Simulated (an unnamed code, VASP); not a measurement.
## Si2Mo in VASP and in the unnamed code

File INCAR:

```
PREC = Accurate ; ENCUT = 520
EDIFF = 1E-8 ; ISMEAR = -1
SIGMA = 0.08 ; LREAL = False
LASPH = True ; NELM = 60
ALGO = Normal ; ISIF = 2
LWAVE = False ; LCHARG = False
GGA = PS ; LEFG = True
NBANDS = 18
```

File KPOINTS:

```
Automatic mesh
0
Gamma
  16 16 16
```

POSCAR

```
Si2Mo
1.0
   -1.5892614214      1.5892614214      3.9041200105
    1.5892614214     -1.5892614214      3.9041200105
    1.5892614214      1.5892614214     -3.9041200105
Si Mo
2 1
Direct
    0.3330000000      0.3330000000      0.0000000000
    0.6670000000      0.6670000000      0.0000000000
    0.0000000000      0.0000000000      0.0000000000
```

Input for the unnamed code:

```yaml
crystal:
  lattice:
    - [-1.5892614214, 1.5892614214, 3.9041200105]
    - [1.5892614214, -1.5892614214, 3.9041200105]
    - [1.5892614214, 1.5892614214, -3.9041200105]
  atoms:
    - { symbol: Si, position: [0.333, 0.333, 0.0] }
    - { symbol: Si, position: [0.667, 0.667, 0.0] }
    - { symbol: Mo, position: [0.0, 0.0, 0.0] }
kpoints:
  mp_grid: { grid: [16, 16, 16] }
scf:
  occupations: { method: fermi_dirac, width: 0.08 }
hamiltonian:
  xc: pbesol
  pseudopotentials: { kind: all_electron, datasets: crystal }
output:
  forces: true
  stress: true
  eigenvalues: true
  efg: { contact_densities: true }
```

Change from the starting cell: volume scaled by 0.98, crystal datasets.

Alike in both runs: task electric field gradients; functional PBEsol; k mesh 16 × 16 × 16; occupations fermi-dirac, width 0.08 eV; no spin polarisation.

```csv
,VASP,unnamed code
version,VASP 6.6.1,unnamed code
potentials or method,"VASP PAW PBE potentials, release 64 (Si, Mo_sv), cutoff 520 eV","all-electron PAW with datasets made for the crystal, scalar-relativistic"
```

```csv
,VASP,unnamed code,unnamed code less VASP
pressure (GPa),2.1,1.8,-0.36
"traceless stress, the component that is largest in VASP (GPa)",-0.43,-0.44,-0.015
rms of the force components (eV/Å),0.138,0.139,+0.0019
size of Vzz on the site where it differs most (V/Å²),61.3,62.4,+1.07
```

VASP's potentials were made for PBE, not for PBEsol. Atom by atom the forces differ by 0.002 eV/Å (rms over components). The unnamed code ran all-electron here, and VASP with PAW potentials.

Cost of the runs:

- unnamed code: 39 s of wall time on 1 thread of an Arm Neoverse V2, started by `dft run input.yaml --threads 1 --pin off --max-ram 4096MiB --backend cpu --events-out ev --progress --plain --runs-dir out`.

Each run was timed once on a shared host, so it is rough. A run may also have computed things that aren't shown. The unnamed code was a development build.
